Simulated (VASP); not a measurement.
# InAs (F-43m) in VASP: notebook

The runs below take InAs through single point, with LDA, PBE0, HF.

Everything below comes from runs of VASP 6.6.1. Logs are shortened: lines on timing, memory, paths and dates and some standing lists are left out, and cuts for length are marked.

## (1) The cell of the first run

Symmetry: F-43m, No. 216, cubic system. The conventional cell has a = 6.088 Å, b = 6.088 Å, c = 6.088 Å, α = 90.00°, β = 90.00°, γ = 90.00°. In (site symmetry -43m) has 4 As at 2.64 Å within 3.5 Å. Within 3.5 Å of As (site symmetry -43m) lie 4 In at 2.64 Å.

## (2) Single point, LDA

INCAR reads:

```
  PREC = Accurate
  ENCUT = 500
  EDIFF = 1E-6
  ISMEAR = 0
  SIGMA = 0.1
  LREAL = F
  LASPH = T
  NELM = 120
  ALGO = Normal
  ISIF = 2
  LWAVE = F
  LCHARG = F
  NBANDS = 16
  GGA_COMPAT = F
```

KPOINTS reads:

```
regular mesh
0
Gamma
  12 12 12
```

POSCAR reads:

```
InAs
1.0
    0.0000000000      3.0438898046      3.0438898046
    3.0438898046      0.0000000000      3.0438898046
    3.0438898046      3.0438898046      0.0000000000
In As
1 1
Direct
    0.0000000000      0.0000000000      0.0000000000
    0.2500000000      0.2500000000      0.2500000000
```

Potentials or basis: VASP PAW LDA potentials, release 64 (In_d, As).

The run is started by

```console
> cat potpaw_LDA.64/In_d/POTCAR potpaw_LDA.64/As/POTCAR > POTCAR
> mpirun -np 1 vasp_std > vasp.out
```

OUTCAR:

```text
PREC = Accurate
   ENCUT = 500
   EDIFF = 1E-6
   ISMEAR = 0
   LREAL = F
   LASPH = T
   NELM = 120
   ISIF = 2

 ion  position               nearest neighbor table
   1  0.000  0.000  0.000-   2 2.64   2 2.64   2 2.64   2 2.64
   2  0.250  0.250  0.250-   1 2.64   1 2.64   1 2.64   1 2.64

  LATTYP: Found a face centered cubic cell.
 ALAT       =     6.0877796092

  Lattice vectors:

 A1 = (   0.0000000000,   3.0438898046,   3.0438898046)
 A2 = (   3.0438898046,   0.0000000000,   3.0438898046)
 A3 = (   3.0438898046,   3.0438898046,   0.0000000000)

Analysis of symmetry for initial positions (statically):
=====================================================================
 Subroutine PRICEL returns:
 Original cell was already a primitive cell.

 Routine SETGRP: Setting up the symmetry group for a
 face centered cubic supercell.

 Subroutine GETGRP returns: Found 24 space group operations
 (whereof 24 operations were pure point group operations)
 out of a pool of 48 trial point group operations.

The static configuration has the point symmetry T_d .

Analysis of symmetry for dynamics (positions and initial velocities):
=====================================================================
 Subroutine PRICEL returns:
 Original cell was already a primitive cell.

 Routine SETGRP: Setting up the symmetry group for a
 face centered cubic supercell.

 Subroutine GETGRP returns: Found 24 space group operations
 (whereof 24 operations were pure point group operations)
 out of a pool of 48 trial point group operations.

The dynamic configuration has the point symmetry T_d .

 Subroutine INISYM returns: Found 24 space group operations
 (whereof 24 operations are pure point group operations),
 and found     1 'primitive' translations

----------------------------------------------------------------------------------------

                                     Primitive cell

  volume of cell :      56.4049

  direct lattice vectors                    reciprocal lattice vectors
     0.000000000  3.043889805  3.043889805    -0.164263502  0.164263502  0.164263502
     3.043889805  0.000000000  3.043889805     0.164263502 -0.164263502  0.164263502
     3.043889805  3.043889805  0.000000000     0.164263502  0.164263502 -0.164263502

  length of vectors
     4.304710244  4.304710244  4.304710244     0.284512732  0.284512732  0.284512732

[... 79 lines left out ...]
   NELM   =    120;   NELMIN=  2; NELMDL= -5     # of ELM steps
   EDIFF  = 0.1E-05   stopping-criterion for ELM
   LREAL  =      F    real-space projection
   EDIFFG = 0.1E-04   stopping-criterion for IOM
   NSW    =      0    number of steps for IOM
   IBRION =     -1    ionic relax: 0-MD 1-quasi-New 2-CG
   NFREE  =      0    steps in history (QN), initial steepest desc. (CG)
   ISIF   =      2    stress and relaxation
   ISYM   =      2    0-nonsym 1-usesym 2-fastsym
   POTIM  = 0.5000    time-step for ionic-motion
   TEBEG  =    0.0;   TEEND  =   0.0 temperature during run
   PSTRESS=    0.0 pullay stress
   NELECT =      18.0000    total number of electrons
   NUPDOWN=      -1.0000    fix difference up-down
   EMIN   =  10.00;   EMAX   =-10.00  energy-range for DOS
   EFERMI =   0.00;   METHOD = LEGACY
   ISMEAR =     0;   SIGMA  =   0.10  broadening in eV -4-tet -1-fermi 0-gaus
   EFERMI_NEDOS =   21; number of points for ismear=-14 and -15
   IALGO  =     38    algorithm
   IMIX   =      4    mixing-type and parameters
     AMIX     =   0.40;   BMIX     =  1.00
     AMIX_MAG =   1.60;   BMIX_MAG =  1.00
  volume/ion in A,a.u.               =      28.20       190.32
  Fermi-wavevector in a.u.,A,eV,Ry     =   1.118734  2.114100 17.028578  1.251565
  Thomas-Fermi vector in A             =   2.255367
   LORBIT       =      0    0 simple, 1 ext, 2 COOP (PROOUT), +10 PAW based schemes
   GGA     = CA    functional components
   LHFCALC =     F    Hartree Fock is set to
   AEXX    =    0.0000 exact exchange contribution
   IVDW    =     0    specifies the selected vdW correction
   LEPSILON=     F    determine dielectric tensor
   LRPA    =     F    only Hartree local field effects (RPA)
 non-spin polarized calculation
 Gauss-broadening in eV      SIGMA  =   0.10
  energy-cutoff  :      500.00
  volume of cell :       56.40
 maximum number of plane-waves:      1459
   NGX = 15   NGY = 15   NGZ = 15

 number of electron      17.9999992 magnetization

 Free energy of the ion-electron system (eV)
  ---------------------------------------------------
  ext. energy  EPLUGINS =         0.00000000
  ---------------------------------------------------
  free energy    TOTEN  =        -9.02239363 eV

  energy without entropy =       -9.02224105  energy(sigma->0) =       -9.02231734

 E-fermi :   4.1922     XC(G=0):  -9.3267

 val. band max:        4.1320513213   @ k =   0.0000   0.0000   0.0000
 cond. band min:       4.7900638627   @ k =   0.0833   0.0000   0.0000
 fundamental gap:      0.6580125414
 Fermi energy:         4.1922190235

 k-point     1 :       0.0000    0.0000    0.0000
  band No.  band energies     occupation
      1     -10.1822      2.00000
      2     -10.1822      2.00000
      3     -10.1822      2.00000
      4     -10.0619      2.00000
      5     -10.0619      2.00000
      6      -7.6538      2.00000
[... 433 lines left out ...]
      3     -10.1408      2.00000
      4     -10.0613      2.00000
      5     -10.0561      2.00000
      6      -6.0910      2.00000
[... 8 lines left out ...]
     15      13.7211      0.00000
     16      14.0803      0.00000

 [... further k-points ...]

------------------------ aborting loop because EDIFF is reached ----------------------------------------

  FORCE on cell =-STRESS in cart. coord.  units (eV):
  Direction    XX          YY          ZZ          XY          YZ          ZX
  --------------------------------------------------------------------------------------
  -------------------------------------------------------------------------------------
  Total       -0.5581645     -0.5581645     -0.5581645     -0.0000000     -0.0000000      0.0000000
  in kB      -15.8546257    -15.8546257    -15.8546257     -0.0000000     -0.0000000      0.0000000
  external PRESSURE =     -15.8546257 kB  Pullay stress =       0.0000000 kB

 VOLUME and BASIS-vectors are now :
 -----------------------------------------------------------------------------
  energy-cutoff  :      500.00
  volume of cell :       56.40
      direct lattice vectors                 reciprocal lattice vectors
     0.000000000  3.043889805  3.043889805    -0.164263502  0.164263502  0.164263502
     3.043889805  0.000000000  3.043889805     0.164263502 -0.164263502  0.164263502
     3.043889805  3.043889805  0.000000000     0.164263502  0.164263502 -0.164263502

 POSITION                                       TOTAL-FORCE (eV/Angst)
 -----------------------------------------------------------------------------------
      0.00000      0.00000      0.00000        -0.000000     -0.000000     -0.000000
      1.52194      1.52194      1.52194         0.000000      0.000000      0.000000
 -----------------------------------------------------------------------------------
    total drift:                               -0.000000     -0.000000     -0.000000

  FREE ENERGIE OF THE ION-ELECTRON SYSTEM (eV)
  ---------------------------------------------------
  free  energy   TOTEN  =        -9.0223936293 eV

  energy  without entropy=       -9.0222410498  energy(sigma->0) =       -9.02231734
```

Wall time 66 s (1 thread of Intel Xeon 8259CL, shared host); peak memory 0.19 GiB.

What came out:

- Free energy: -9.0224 eV
- Pressure: -1.6 GPa
- Band gap on the k mesh: zero (filled and empty bands touch)

Levels at points of the mesh, in eV from the Fermi level:
| k point | band 5 | band 6 | band 7 | band 8 | band 9 | band 10 | band 11 | band 12 | band 13 | band 14 |
| --- | --- | --- | --- | --- | --- | --- | --- | --- | --- | --- |
| (0.00, 0.00, 0.00) | -14.25 | -11.85 | -0.56 | -0.06 | -0.06 | -0.06 | 3.75 | 3.75 | 3.75 | 7.15 |
| (0.50, 0.00, 0.00) | -14.25 | -10.43 | -5.80 | -1.03 | -1.03 | 0.70 | 4.53 | 4.53 | 6.60 | 8.68 |
| (0.50, 0.50, 0.00) | -14.23 | -9.90 | -5.89 | -2.34 | -2.34 | 1.39 | 1.89 | 8.81 | 8.93 | 8.93 |

Caveat: semilocal functionals underestimate gaps, and a narrow one can read as zero; spin-orbit coupling is left out, which moves the levels of the heavy elements.

## (3) Single point, PBE0

POSCAR is that of step 2.

INCAR.step1 reads:

```
PREC = Accurate
ENCUT = 400
EDIFF = 1E-5
ISMEAR = 0
SIGMA = 0.1
LREAL = False
LASPH = True
NELM = 120
ALGO = Normal
ISIF = 2
LWAVE = True
LCHARG = False
NBANDS = 16
GGA = PE
GGA_COMPAT = False
```

INCAR.step2 reads:

```
PREC = Accurate
ENCUT = 400
EDIFF = 1E-6
ISMEAR = 0
SIGMA = 0.1
LREAL = False
LASPH = True
NELM = 120
ALGO = Normal
ISIF = 2
LWAVE = False
LCHARG = False
GGA = PE
LHFCALC = True
AEXX = 0.25
PRECFOCK = Normal
NBANDS = 16
ISTART = 1
GGA_COMPAT = False
```

KPOINTS reads:

```
regular mesh
0
Gamma
  4 4 4
```

Potentials or basis: VASP PAW PBE potentials, release 64 (In_d, As).

The run is started by

```console
> cat potpaw_PBE.64/In_d/POTCAR potpaw_PBE.64/As/POTCAR > POTCAR
> cp INCAR.step1 INCAR
> mpirun -np 1 vasp_std > vasp.out
> cp INCAR.step2 INCAR
> mpirun -np 1 vasp_std > vasp.out
```

OUTCAR:

```text
PREC = Accurate
   ENCUT = 400
   EDIFF = 1E-6
   ISMEAR = 0
   LREAL = False
   LASPH = True
   NELM = 120
   ISIF = 2
   GGA = PE
   LHFCALC = True
   AEXX = 0.25
   PRECFOCK = Normal
   ISTART = 1

 ion  position               nearest neighbor table
   1  0.000  0.000  0.000-   2 2.64   2 2.64   2 2.64   2 2.64
   2  0.250  0.250  0.250-   1 2.64   1 2.64   1 2.64   1 2.64

  LATTYP: Found a face centered cubic cell.
 ALAT       =     6.0877796092

[... 328 lines left out ...]
     16      17.0035      0.00000

------------------------ aborting loop because EDIFF is reached ----------------------------------------

  FORCE on cell =-STRESS in cart. coord.  units (eV):
  Direction    XX          YY          ZZ          XY          YZ          ZX
  --------------------------------------------------------------------------------------
  -------------------------------------------------------------------------------------
  Total        0.0878375      0.0878375      0.0878375      0.0000000      0.0000000     -0.0000000
  in kB        2.4950191      2.4950191      2.4950191      0.0000000      0.0000000     -0.0000000
  external PRESSURE =       2.4950191 kB  Pullay stress =       0.0000000 kB

 VOLUME and BASIS-vectors are now :
 -----------------------------------------------------------------------------
  energy-cutoff  :      400.00
  volume of cell :       56.40
      direct lattice vectors                 reciprocal lattice vectors
     0.000000000  3.043889805  3.043889805    -0.164263502  0.164263502  0.164263502
     3.043889805  0.000000000  3.043889805     0.164263502 -0.164263502  0.164263502
     3.043889805  3.043889805  0.000000000     0.164263502  0.164263502 -0.164263502

 POSITION                                       TOTAL-FORCE (eV/Angst)
 -----------------------------------------------------------------------------------
      0.00000      0.00000      0.00000         0.000000     -0.000000     -0.000000
      1.52194      1.52194      1.52194        -0.000000      0.000000      0.000000
 -----------------------------------------------------------------------------------
    total drift:                                0.000027      0.000031      0.000021

  FREE ENERGIE OF THE ION-ELECTRON SYSTEM (eV)
  ---------------------------------------------------
  free  energy   TOTEN  =       -10.0283247108 eV

  energy  without entropy=      -10.0283247108  energy(sigma->0) =      -10.02832471
```

It took 10 min on 1 thread of Intel Xeon 8259CL, shared host; peak memory 0.16 GiB.

What came out:

| Property | Result |
| --- | --- |
| Free energy | -10.0283 eV |
| Pressure | 0.2 GPa |
| Band gap on the k mesh | 1.14 eV |

Levels at points of the mesh, in eV from the valence-band top:
| k point | band 7 | band 8 | band 9 | band 10 | band 11 | band 12 |
| --- | --- | --- | --- | --- | --- | --- |
| (0.00, 0.00, 0.00) | 0.00 | 0.00 | 0.00 | 1.14 | 5.38 | 5.38 |
| (0.50, 0.00, 0.00) | -6.21 | -1.05 | -1.05 | 2.32 | 6.17 | 6.17 |
| (0.50, 0.50, 0.00) | -6.29 | -2.48 | -2.48 | 2.85 | 3.44 | 10.92 |

Caveat: the k points lie up to 0.45 Å⁻¹ apart; the PAW data sets were made with another functional, which shifts forces and pressure a little; spin-orbit coupling is left out, which moves the levels of the heavy elements.

## (4) Single point, HF

POSCAR is that of step 3.

INCAR.step1 reads:

```
PREC     = Accurate       # precision mode
ENCUT    = 400            # plane-wave cutoff, eV
EDIFF    = 1E-5           # SCF threshold, eV
ISMEAR   = 0              # smearing method
SIGMA    = 0.1            # smearing width, eV
LREAL    = F              # projectors in reciprocal space
LASPH    = T              # aspherical terms in the spheres
NELM     = 120            # most SCF steps
ALGO     = Normal         # electronic algorithm
ISIF     = 2              # what is computed and relaxed
LWAVE    = T              # write WAVECAR
NBANDS   = 16             # bands
GGA      = PE             # functional
GGA_COMPAT= F
```

INCAR.step2 reads:

```
PREC     = Accurate       # precision mode
ENCUT    = 400            # plane-wave cutoff, eV
EDIFF    = 1E-6           # SCF threshold, eV
ISMEAR   = 0              # smearing method
SIGMA    = 0.1            # smearing width, eV
LREAL    = F              # projectors in reciprocal space
LASPH    = T              # aspherical terms in the spheres
NELM     = 120            # most SCF steps
ALGO     = Normal         # electronic algorithm
ISIF     = 2              # what is computed and relaxed
LWAVE    = F              # write WAVECAR
LCHARG   = T              # write CHGCAR
GGA      = PE             # functional
LHFCALC  = T              # exact exchange
AEXX     = 1.0            # exact-exchange fraction
ALDAC    = 0.0          
AGGAC    = 0.0          
PRECFOCK = Normal       
LELF     = T              # ELF
LVHAR    = T            
NBANDS   = 16             # bands
ISTART   = 1            
GGA_COMPAT= F
```

KPOINTS reads:

```
Automatic mesh
0
Gamma
  4 4 4
```

The run is started by

```console
> cat potpaw_PBE.64/In_d/POTCAR potpaw_PBE.64/As/POTCAR > POTCAR
> cp INCAR.step1 INCAR
> mpirun -np 1 vasp_std > vasp.out
> cp INCAR.step2 INCAR
> mpirun -np 1 vasp_std > vasp.out
```

Run time: 14 min. Hardware: 1 thread of Intel Xeon 8259CL, shared host; peak memory 0.16 GiB.

The run converged. Its results:

| Item | Value |
| --- | --- |
| Free energy | -15.5468 eV |
| Pressure | 1.9 GPa |
| Band gap on the k mesh | 6.24 eV |

Levels at points of the mesh, in eV from the valence-band top:
```csv
k point,band 5,band 6,band 7,band 8,band 9,band 10,band 11,band 12,band 13,band 14
"(0.00, 0.00, 0.00)",-20.90,-16.32,0.00,0.00,0.00,6.24,10.34,10.34,10.34,14.63
"(0.50, 0.00, 0.00)",-20.90,-14.37,-7.45,-1.25,-1.25,7.20,11.13,11.13,13.52,16.50
"(0.50, 0.50, 0.00)",-20.88,-13.62,-7.50,-2.98,-2.98,7.27,8.12,16.88,17.30,17.30
```

Caveat: the k points lie up to 0.45 Å⁻¹ apart; the PAW data sets were made with another functional, which shifts forces and pressure a little; spin-orbit coupling is left out, which moves the levels of the heavy elements.

## (5) The runs side by side

| level | potentials or basis | k mesh | cutoff (eV) | grid for exact exchange (PRECFOCK) | share of exact exchange | gap on the mesh (eV) | pressure (GPa) |
| --- | --- | --- | --- | --- | --- | --- | --- |
| LDA | VASP PAW LDA potentials, release 64 (In_d, As) | 12 × 12 × 12 | 500 | - | - | none | -1.6 |
| PBE0 | VASP PAW PBE potentials, release 64 (In_d, As) | 4 × 4 × 4 | 400 | Normal | 0.25 | 1.14 | 0.2 |
| HF | VASP PAW PBE potentials, release 64 (In_d, As) | 4 × 4 × 4 | 400 | Normal | 1 | 6.24 | 1.9 |

Alike in all rows: task single point; no spin polarisation; cell as given; smearing gaussian 0.1 eV.

Caveats: some runs use coarse meshes; spin-orbit coupling is left out, which moves the levels of the heavy elements; the PAW data sets were made with another functional, which shifts forces and pressure a little (at least some runs); semilocal functionals underestimate gaps, and a narrow one can read as zero (at least some runs).

Absolute energies hang on the potentials; compare differences alone.

The gap in the log of VASP goes by the Fermi energy; the results here count the filled bands.